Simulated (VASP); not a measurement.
# SiO (P-6m2) in VASP: further runs

Runs on SiO. Level: PBEsol. Tasks: relaxation of cell and atoms, single point.

All numbers are computed with VASP 6.6.1; they aren't measurements. Logs are shortened: lines on timing, memory, paths and dates and some standing lists are left out, and cuts for length are marked.

## (1) The cell of the first run

Symmetry: P-6m2, No. 187, hexagonal system. The conventional cell has a = 2.505 Å, b = 2.505 Å, c = 2.676 Å, α = 90.00°, β = 90.00°, γ = 120.00°. Within 2.7 Å of Si (site symmetry -6m2) lie 6 O at 1.97 Å and 8 Si at 2.51 to 2.68 Å. O (site symmetry -6m2) has 6 Si at 1.97 Å and 8 O at 2.51 to 2.68 Å within 2.7 Å.

## (2) Relaxation of cell and atoms, PBEsol

INCAR reads:

```
SYSTEM = SiO
PREC     = Accurate       ! precision mode
ENCUT    = 600            ! plane-wave cutoff, eV
EDIFF    = 1E-7           ! SCF threshold, eV
ISMEAR   = 0              ! smearing method
SIGMA    = 0.1            ! smearing width, eV
LREAL    = .FALSE.        ! projectors in reciprocal space
LASPH    = .TRUE.         ! aspherical terms in the spheres
NELM     = 120            ! most SCF steps
ALGO     = Normal         ! electronic algorithm
ISIF     = 3              ! what is computed and relaxed
LWAVE    = .FALSE.        ! write WAVECAR
LCHARG   = .FALSE.        ! write CHGCAR
GGA      = PS             ! functional
IBRION   = 2              ! ionic algorithm
NSW      = 100            ! ionic steps
EDIFFG   = -0.05          ! ionic threshold
GGA_COMPAT= .FALSE.      
NELMIN   = 4
```

KPOINTS reads:

```
Automatic mesh
0
G
  9 9 8
  0 0 0
```

POSCAR reads:

```
SiO
1.0
    2.5052679533      0.0000000000      0.0000000000
   -1.2526339766      2.1696256908      0.0000000000
    0.0000000000      0.0000000000      2.6761166372
Si O
1 1
Direct
    0.6666666667      0.3333333333      0.0000000000
    0.0000000000      0.0000000000      0.5000000000
```

Potentials or basis: VASP PAW PBE potentials, release 64 (Si, O).

Launch:

```
> cat potpaw_PBE.64/Si/POTCAR potpaw_PBE.64/O/POTCAR > POTCAR
> mpirun -np 1 vasp_std > vasp.out
```

OUTCAR:

```text
SYSTEM = SiO
   PREC = Accurate
   ENCUT = 600
   EDIFF = 1E-7
   ISMEAR = 0
   LREAL = .FALSE.
   LASPH = .TRUE.
   NELM = 120
   ISIF = 3
   GGA = PS
   IBRION = 2
   NSW = 100
   EDIFFG = -0.05
   NELMIN = 4

 ion  position               nearest neighbor table
   1  0.667  0.333  0.000-   2 1.97   2 1.97   2 1.97   2 1.97   2 1.97   2 1.97
   2  0.000  0.000  0.500-   1 1.97   1 1.97   1 1.97   1 1.97   1 1.97   1 1.97

  LATTYP: Found a hexagonal cell.
 ALAT       =     2.5052679533
 C/A-ratio  =     1.0681957727

  Lattice vectors:

 A1 = (   2.5052679533,   0.0000000000,   0.0000000000)
 A2 = (  -1.2526339766,   2.1696256908,   0.0000000000)
 A3 = (   0.0000000000,   0.0000000000,   2.6761166372)

Analysis of symmetry for initial positions (statically):
=====================================================================
 Subroutine PRICEL returns:
 Original cell was already a primitive cell.

 Routine SETGRP: Setting up the symmetry group for a
 hexagonal supercell.

 Subroutine GETGRP returns: Found 12 space group operations
 (whereof 12 operations were pure point group operations)
 out of a pool of 24 trial point group operations.

The static configuration has the point symmetry D_3h.

Analysis of symmetry for dynamics (positions and initial velocities):
=====================================================================
 Subroutine PRICEL returns:
 Original cell was already a primitive cell.

 Routine SETGRP: Setting up the symmetry group for a
 hexagonal supercell.

 Subroutine GETGRP returns: Found 12 space group operations
 (whereof 12 operations were pure point group operations)
 out of a pool of 24 trial point group operations.

The dynamic configuration has the point symmetry D_3h.

 Subroutine INISYM returns: Found 12 space group operations
 (whereof 12 operations are pure point group operations),
 and found     1 'primitive' translations

----------------------------------------------------------------------------------------

                                     Primitive cell

  volume of cell :      14.5460

  direct lattice vectors                    reciprocal lattice vectors
     2.505267953  0.000000000  0.000000000     0.399158900  0.230454498  0.000000000
    -1.252633977  2.169625691  0.000000000     0.000000000  0.460908997  0.000000000
     0.000000000  0.000000000  2.676116637     0.000000000  0.000000000  0.373675791

  length of vectors
     2.505267953  2.505267953  2.676116637     0.460908997  0.460908997  0.373675791
[... 90 lines left out ...]
   TEBEG  =    0.0;   TEEND  =   0.0 temperature during run
   PSTRESS=    0.0 pullay stress
   NELECT =      10.0000    total number of electrons
   NUPDOWN=      -1.0000    fix difference up-down
   EMIN   =  10.00;   EMAX   =-10.00  energy-range for DOS
   EFERMI =   0.00;   METHOD = LEGACY
   ISMEAR =     0;   SIGMA  =   0.10  broadening in eV -4-tet -1-fermi 0-gaus
   EFERMI_NEDOS =   21; number of points for ismear=-14 and -15
   IALGO  =     38    algorithm
   IMIX   =      4    mixing-type and parameters
     AMIX     =   0.40;   BMIX     =  1.00
     AMIX_MAG =   1.60;   BMIX_MAG =  1.00
  volume/ion in A,a.u.               =       7.27        49.08
  Fermi-wavevector in a.u.,A,eV,Ry     =   1.444863  2.730396 28.403938  2.087631
  Thomas-Fermi vector in A             =   2.563110
   LORBIT       =      0    0 simple, 1 ext, 2 COOP (PROOUT), +10 PAW based schemes
   GGA     = PS    functional components
   LHFCALC =     F    Hartree Fock is set to
   AEXX    =    0.0000 exact exchange contribution
   IVDW    =     0    specifies the selected vdW correction
   LEPSILON=     F    determine dielectric tensor
   LRPA    =     F    only Hartree local field effects (RPA)
 conjugate gradient relaxation of ions
 non-spin polarized calculation
 Gauss-broadening in eV      SIGMA  =   0.10
  energy-cutoff  :      600.00
  volume of cell :       14.55
 maximum number of plane-waves:       498
 NGX is ok and might be reduce to    20
   NGX =  9   NGY =  9   NGZ = 11

--------------------------------------- Ionic step        1  -------------------------------------------

 number of electron      10.0000003 magnetization

 Free energy of the ion-electron system (eV)
  ---------------------------------------------------
  ext. energy  EPLUGINS =         0.00000000
  ---------------------------------------------------
  free energy    TOTEN  =       -10.84903822 eV

  energy without entropy =      -10.84510924  energy(sigma->0) =      -10.84707373

------------------------ aborting loop because EDIFF is reached ----------------------------------------

  FORCE on cell =-STRESS in cart. coord.  units (eV):
  Direction    XX          YY          ZZ          XY          YZ          ZX
  --------------------------------------------------------------------------------------
  -------------------------------------------------------------------------------------
  Total        4.4942125      4.4942125     14.2116986      0.0000000     -0.0000000      0.0000000
  in kB      495.0170436    495.0170436   1565.3538808      0.0000000     -0.0000000      0.0000000
  external PRESSURE =     851.7959893 kB  Pullay stress =       0.0000000 kB
[... 23 lines left out ...]
--------------------------------------- Ionic step        2  -------------------------------------------

 number of electron       9.9999998 magnetization

 E-fermi :   6.0906     XC(G=0): -11.1893

 val. band max:        6.0602762296   @ k =   0.1111   0.0000   0.3750
 cond. band min:       6.1150598045   @ k =   0.4444   0.0000   0.1250
 fundamental gap:      0.0547835749
 Fermi energy:         6.0906130993

 k-point     1 :       0.0000    0.0000    0.0000
  band No.  band energies     occupation
      1     -12.2326      2.00000
      2      -1.9279      2.00000
      3       0.9411      2.00000
      4       5.5878      2.00000
      5       5.5878      2.00000
      6      13.0433      0.00000
      7      14.8349      0.00000
      8      16.1000      0.00000
      9      16.1000      0.00000
[... 527 lines left out ...]
--------------------------------------- Ionic step        9  -------------------------------------------

 number of electron      10.0000001 magnetization

 Free energy of the ion-electron system (eV)
  ---------------------------------------------------
  ext. energy  EPLUGINS =         0.00000000
  ---------------------------------------------------
  free energy    TOTEN  =       -12.07413454 eV

  energy without entropy =      -12.07036679  energy(sigma->0) =      -12.07225066

 E-fermi :  10.0694     XC(G=0): -12.2319

 val. band max:       10.0547815204   @ k =   0.3333   0.2222   0.3750
 cond. band min:      10.0731613497   @ k =   0.1111   0.1111   0.3750
 fundamental gap:      0.0183798293
 Fermi energy:        10.0694388987

 k-point     1 :       0.0000    0.0000    0.0000
  band No.  band energies     occupation
      1     -11.6503      2.00000
      2       2.8057      2.00000
      3       3.1230      2.00000
      4       7.1612      2.00000
      5       7.1612      2.00000
      6      17.1509      0.00000
      7      18.7531      0.00000
      8      20.0585      0.00000
      9      20.0585      0.00000
[... 305 lines left out ...]
  FREE ENERGIE OF THE ION-ELECTRON SYSTEM (eV)
  ---------------------------------------------------
  free  energy   TOTEN  =       -12.0741345400 eV

  energy  without entropy=      -12.0703667899  energy(sigma->0) =      -12.07225066

 reached required accuracy - stopping structural energy minimisation
```

OSZICAR:

```text
N       E                     dE             d eps       ncg     rms          rms(c)
DAV:   1     0.243198581759E+02    0.24320E+02   -0.65194E+03  1136   0.119E+03
DAV:   2    -0.108831284518E+02   -0.35203E+02   -0.34109E+02  1334   0.188E+02
DAV:   3    -0.115552519359E+02   -0.67212E+00   -0.67064E+00  1371   0.251E+01
[... 88 lines left out ...]
DAV:   3    -0.120741459861E+02    0.13019E-03   -0.71107E-04  1107   0.204E-01    0.254E-02
DAV:   4    -0.120741345525E+02    0.11434E-04   -0.24965E-05  1126   0.443E-02    0.552E-03
DAV:   5    -0.120741344378E+02    0.11465E-06   -0.13670E-06  1207   0.964E-03    0.249E-03
DAV:   6    -0.120741345406E+02   -0.10280E-06   -0.87529E-08   564   0.278E-03    0.331E-04
DAV:   7    -0.120741345400E+02    0.58878E-09   -0.82888E-09   543   0.808E-04
   9 F= -.12074135E+02 E0= -.12072251E+02  d E =-.309239E-03
```

CONTCAR:

```text
SiO
   1.00000000000000
     2.6698666619556888    0.0000000000039227    0.0000000000000000
    -1.3349333309211624    2.3121723539149377   -0.0000000000000000
     0.0000000000000000    0.0000000000000000    3.0890447966102186
  Si              O
     1     1
Direct
     0.6666666667000030    0.3333333332999970    0.0000000000000000
     0.0000000000000000    0.0000000000000000    0.5000000000000000

  0.00000000E+00  0.00000000E+00  0.00000000E+00
  0.00000000E+00  0.00000000E+00  0.00000000E+00
```

It took 32 s on 1 thread of Intel Xeon 8259CL, shared host; peak memory 0.13 GiB.

What came out:

- Free energy: -12.0741 eV
- Relaxed volume: 9.53 Å³/atom
- Relaxed cell: a = 2.670 Å, b = 2.670 Å, c = 3.089 Å, α = 90.00°, β = 90.00°, γ = 120.00°
- Space group after relaxing (to 0.1 Å): P-6m2 (No. 187)
- Energy gained by relaxing: 612.5 meV/atom
- Ionic steps: 9
- Pressure after relaxing: 0.0 GPa
- Band gap on the k mesh: zero (bands 5 and 6 overlap by 3.77 eV)

The path:
```
step  energy change (eV)  largest force (eV/Å)  pressure (GPa)  volume (Å³)
   1              0.0000                0.0000           85.18        14.55
   2             -0.3289                0.0000          -29.53        24.00
   3             -1.2130                0.0000           -0.95        18.93
   4             -1.2165                0.0000            1.42        18.71
   5             -1.2166                0.0000            2.40        18.62
   6             -1.2247                0.0000            1.02        18.94
   7             -1.2248                0.0000            0.89        18.98
   8             -1.2249                0.0000           -0.61        19.13
   9             -1.2251                0.0000            0.00        19.07
```

Final structure:
```
Si O
1.0
     2.66987    0.00000    0.00000
    -1.33493    2.31217    0.00000
     0.00000    0.00000    3.08904
Si O
1 1
Cartesian
  1.3349 0.7707 0.0000
  0.0000 0.0000 1.5445
```

Caveat: the volume moved by over 15 % at a fixed basis, so the end points are rough; the PAW data sets were made with another functional, which shifts forces and pressure a little.

## (3) Single point, PBEsol

This run uses another cell than the first one, of 9.53 Å³/atom.

INCAR reads:

```
ALGO = Normal ; EDIFF = 1E-6
ENCUT = 600 ; GGA = PS
GGA_COMPAT = F ; ISIF = 2
ISMEAR = -1 ; LASPH = T
LCHARG = F ; LREAL = F
LWAVE = F ; NBANDS = 12
NELM = 120 ; PREC = Accurate
SIGMA = 0.15
```

KPOINTS reads:

```
k-points
0
Gamma
  18 18 14
```

POSCAR reads:

```
SiO
1.0
    2.6678359040      0.0000000000      0.0000000000
   -1.3339179520      2.3104136660      0.0000000000
    0.0000000000      0.0000000000      3.0921276376
Si O
1 1
Direct
    0.6666666667      0.3333333333      0.0000000000
    0.0000000000      0.0000000000      0.5000000000
```

Potentials or basis: VASP PAW PBE potentials, release 64 (Si, O).

Launch:

```
> cat potpaw_PBE.64/Si/POTCAR potpaw_PBE.64/O/POTCAR > POTCAR
> mpirun -np 1 vasp_std > vasp.out
```

It took 37 s on 1 thread of Intel Xeon 8259CL, shared host; peak memory 0.2 GiB.

Results (log left out):

```
Free energy            : -12.1053 eV
Pressure               : 0.1 GPa
Band gap on the k mesh : zero (bands 5 and 6 overlap by 3.78 eV)
```

Stress tensor (GPa, compression positive):
```
0.02 0.00 0.00
0.00 0.02 0.00
0.00 0.00 0.19
```

Levels at points of the mesh, in eV from the Fermi level:
```
           k point  band 1  band 2  band 3  band 4  band 5  band 6  band 7  band 8  band 9  band 10
(0.00, 0.00, 0.00)  -21.80   -7.38   -7.04   -2.96   -2.96    7.02    8.59    9.92    9.92    14.36
(0.50, 0.00, 0.00)  -19.64  -10.39   -5.12   -4.27   -2.28    1.18    5.16    6.33    8.45    13.92
(0.00, 0.00, 0.50)  -20.77  -13.54   -2.66   -2.66    1.10    2.59   10.77   10.77   12.52    12.52
(0.50, 0.00, 0.50)  -19.08   -9.17   -8.35   -4.93   -3.73    3.13    5.86    5.94   10.84    11.07
```

Caveat: the PAW data sets were made with another functional, which shifts forces and pressure a little.

The gap in the log of VASP goes by the Fermi energy; the results here count the filled bands.